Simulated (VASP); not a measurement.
Set up this calculation in VASP 6.6.1, as the native input.

```
Task                   : single point
Functional             : LDA
Potentials or basis    : VASP PAW LDA potentials, release 64 (Fe)
Cutoff                 : 600 eV
k mesh                 : 16 × 16 × 16
Occupations            : methfessel-paxton, width 0.3 eV
Spin                   : no spin polarisation
Dipole correction      : no
Further INCAR settings : ALGO = Normal; EDIFF = 1e-06; NBANDS = 10
```

The structure of Fe lies in POSCAR:

```
Fe
1.0
   -1.3498227879      1.3498227879      1.3498227879
    1.3498227879     -1.3498227879      1.3498227879
    1.3498227879      1.3498227879     -1.3498227879
Fe
1
Direct
    0.0000000000      0.0000000000      0.0000000000
```

The input as run:

INCAR

```
SYSTEM = Fe
PREC = Accurate
ENCUT = 600
EDIFF = 1E-6
ISMEAR = 1
SIGMA = 0.3
LREAL = .FALSE.
LASPH = .TRUE.
NELM = 120
ALGO = Normal
ISIF = 2
LWAVE = .FALSE.
LCHARG = .TRUE.
GGA = CA
LELF = .TRUE.
LVHAR = .TRUE.
NBANDS = 10
GGA_COMPAT = .FALSE.
```

KPOINTS

```
Automatic mesh
0
G
  16 16 16
  0 0 0
```

Potentials or basis: VASP PAW LDA potentials, release 64 (Fe).

Run with:

```sh
$ cat potpaw_LDA.64/Fe/POTCAR > POTCAR
$ mpirun -np 1 vasp_std > vasp.out
```

Results of the run:

```
Pressure               : -1.3 GPa
Band gap on the k mesh : zero (bands 4 and 5 overlap by 2.29 eV)
```

Caveat: the run has no spin polarisation.

Run time: 17 s on 1 thread of Intel Xeon 8481C, with other jobs on the host, peak memory 0.13 GiB.
